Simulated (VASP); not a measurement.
Wanted: the native input for a VASP 6.6.1 run.

```yaml
Task: single point
Functional: PBE
Potentials_or_basis: VASP PAW PBE potentials, release 64 (Rh_pv)
Cutoff: 500 eV
k_mesh: 20 × 20 × 20
Occupations: gaussian, width 0.05 eV
Spin: no spin polarisation
Dipole_correction: no
Further_INCAR_settings: ALGO = Normal; EDIFF = 1e-06; NBANDS = 14
```

The structure of Rh lies in POSCAR:

```
Rh
1.0
   -1.5080309994      1.5080309994      1.5080309994
    1.5080309994     -1.5080309994      1.5080309994
    1.5080309994      1.5080309994     -1.5080309994
Rh
1
Direct
    0.0000000000      0.0000000000      0.0000000000
```

This isn't the form of Rh at room conditions, which is fcc.

The input as run:

INCAR

```
PREC = Accurate
ENCUT = 500
EDIFF = 1E-6
ISMEAR = 0
SIGMA = 0.05
LREAL = F
LASPH = T
NELM = 120
ALGO = Normal
ISIF = 2
LWAVE = F
LCHARG = T
GGA = PE
LELF = T
LVHAR = T
NBANDS = 14
GGA_COMPAT = F
```

KPOINTS

```
regular mesh
0
Gamma
  20 20 20
```

Potentials or basis: VASP PAW PBE potentials, release 64 (Rh_pv).

Run with:

```console
$ cat potpaw_PBE.64/Rh_pv/POTCAR > POTCAR
$ mpirun -np 1 vasp_std > vasp.out
```

It gave:

```json
{
  "Pressure": "14.2 GPa",
  "Band gap on the k mesh": "zero (an odd number of electrons rules out a gap without spin polarisation)"
}
```

Caveat: the cell stands under pressure.

It took 42 s on 1 thread of Intel(R) Xeon(R) Processor (Emerald Rapids) (shared host), peak memory 0.16 GiB.
